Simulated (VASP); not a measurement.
**KCl: single point with PBE**

KCl:

```
K Cl
1.0
     0.00000   -3.11530   -3.33875
    -3.11530    0.00000   -3.33875
     3.11530    3.11530   -6.67749
K Cl
2 2
Direct
  0.00000 0.00000 0.00000
  0.50000 0.50000 0.50000
  0.75000 0.75000 0.75000
  0.25000 0.25000 0.25000
```

* Program: VASP 6.6.1
* Task: single point
* Functional: PBE
* Potentials or basis: VASP PAW PBE potentials, release 64 (K_sv, Cl)
* Cutoff: 520 eV
* k mesh: 6 × 6 × 6
* Occupations: gaussian, width 0.05 eV
* Spin: no spin polarisation
* Dipole correction: no
* Further INCAR settings: ALGO = Normal; EDIFF = 1e-06; NBANDS = 24

```yaml
Pressure: 0.3 GPa
Band_gap_on_the_k_mesh: 5.03 eV
```

Stress tensor (GPa, compression positive):
```
 0.90  0.00  0.00
 0.00  0.90  0.00
 0.00  0.00 -0.98
```

Levels at points of the mesh, in eV from the valence-band top:
```csv
k point,band 13,band 14,band 15,band 16,band 17,band 18,band 19,band 20
"(0.00, 0.00, 0.00)",-0.31,-0.03,0.00,0.00,5.03,7.46,8.08,8.41
"(0.50, 0.00, 0.00)",-0.38,-0.38,-0.28,-0.28,7.32,7.32,8.06,8.06
"(0.50, 0.50, 0.00)",-0.31,-0.31,-0.18,-0.18,6.62,7.46,8.13,8.41
"(0.00, 0.00, 0.50)",-0.17,-0.17,-0.16,-0.16,6.24,6.24,8.11,8.11
"(0.50, 0.00, 0.50)",-0.31,-0.31,-0.26,-0.24,6.53,7.46,8.18,8.41
"(0.50, 0.50, 0.50)",-0.40,-0.40,-0.24,-0.24,7.43,7.43,8.11,8.11
```

It took 110 s on 1 thread of Intel(R) Xeon(R) Platinum 8488C (Sapphire Rapids) (shared host), peak memory 0.36 GiB.

A k mesh can miss the band edges.
